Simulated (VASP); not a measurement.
Runs of VASP 6.6.1 on GaSb. The structure is that of space group Immm (No. 71), or close to it. The cells are those of the table. 

```tsv
cell	gap on the mesh (eV)	pressure (GPa)
a = 4.257 Å, angles 137.5, 105.9, 89.4°, 2 atoms	none	0.8
a = 4.144 Å, angles 132.5, 101.4, 97.3°, 2 atoms	none	1.0
a = 4.053 Å, angles 127.6, 97.0, 105.6°, 2 atoms	none	9.6
a = 4.232 Å, angles 135.9, 107.7, 88.7°, 2 atoms	none	0.7
a = 4.320 Å, angles 138.0, 115.8, 79.8°, 2 atoms	none	7.2
a = 4.171 Å, angles 134.2, 99.5, 97.9°, 2 atoms	none	0.9
a = 4.391 Å, angles 142.2, 110.5, 81.9°, 2 atoms	none	(a)
a = 4.140 Å, angles 132.7, 91.3, 107.4°, 2 atoms	none	(b)
```

Alike in all rows: task single point; level PBE; potentials or basis VASP PAW PBE potentials, release 64 (Ga_d, Sb); no spin polarisation; k mesh 16 × 16 × 16; cutoff (eV) 520; smearing gaussian 0.15 eV.

Q: Estimate the missing entries.

A: (a) 7.5; (b) 9.7.

Caveats: spin-orbit coupling is left out, which moves the levels of the heavy elements; the stress differs along the axes, from -5 to 4 GPa (at least some runs); the stress differs along the axes, from -5 to 38 GPa (at least some runs); the stress differs along the axes, from -3 to 8 GPa (at least some runs); the stress differs along the axes, from -7 to 15 GPa (at least some runs); the stress differs along the axes, from -2 to 7 GPa (at least some runs); the stress differs along the axes, from -8 to 18 GPa (at least some runs).

A k mesh can miss the band edges, and the runs leave out spin-orbit coupling on Ga, Sb.

A gap of «none» marks levels without a gap at the run's occupations.

Run times: 8 timed runs behind this (PBE single point; inputs of 2 atoms) took 2.6 to 15 min of wall time each (median 7.7 min), on one MPI rank of AMD EPYC 9R45 (Zen 5) or Intel Xeon 8259CL. Launch command: `mpirun -np 1 vasp_std > vasp.out`. The hosts were shared with other jobs.
